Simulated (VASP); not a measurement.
Set up this calculation in VASP 6.6.1, as the native input.

- Task: single point
- Functional: PBE
- Potentials or basis: VASP PAW PBE potentials, release 64 (Hf_pv, Ta_pv, F)
- Cutoff: 520 eV
- k mesh: 6 × 6 × 8
- Occupations: gaussian, width 0.1 eV
- Spin: no spin polarisation
- Dipole correction: no
- Further INCAR settings: ALGO = Normal; EDIFF = 1e-06; NBANDS = 38

The structure of Hf3Ta2F lies in POSCAR:

```
Hf3Ta2F
1.0
    5.9663231567      0.0000000000      0.0000000000
   -2.9831615783      5.1669874209      0.0000000000
    0.0000000000      0.0000000000      4.5712324999
Hf Ta F
3 2 1
Direct
    0.0000000000      0.5000000000      0.5000000000
    0.5000000000      0.0000000000      0.5000000000
    0.5000000000      0.5000000000      0.5000000000
    0.3333333333      0.6666666667      0.0000000000
    0.6666666667      0.3333333333      0.0000000000
    0.0000000000      0.0000000000      0.0000000000
```

The cell was generated, and may not be a known phase.

These files were run (other wordings do the same):

INCAR

```
SYSTEM = Hf3Ta2F
ALGO = Normal
EDIFF = 1E-6
ENCUT = 520
GGA = PE
ISIF = 2
ISMEAR = 0
LASPH = .True.
LCHARG = .False.
LREAL = .False.
LWAVE = .False.
NBANDS = 38
NELM = 100
PREC = Accurate
SIGMA = 0.1
```

KPOINTS

```
k-points
0
Gamma
  6 6 8
  0 0 0
```

Potentials or basis: VASP PAW PBE potentials, release 64 (Hf_pv, Ta_pv, F).

Command:

```bash
$ cat potpaw_PBE.64/Hf_pv/POTCAR potpaw_PBE.64/Ta_pv/POTCAR potpaw_PBE.64/F/POTCAR > POTCAR
$ mpirun -np 1 vasp_std > vasp.out
```

Results of the run:

```
Pressure               : -0.3 GPa
Band gap on the k mesh : zero (an odd number of electrons rules out a gap without spin polarisation)
```

Caveat: spin-orbit coupling is left out, which moves the levels of the heavy elements.

Run time: 7.4 min on 1 thread of AMD EPYC 7571 (shared host), peak memory 0.35 GiB.
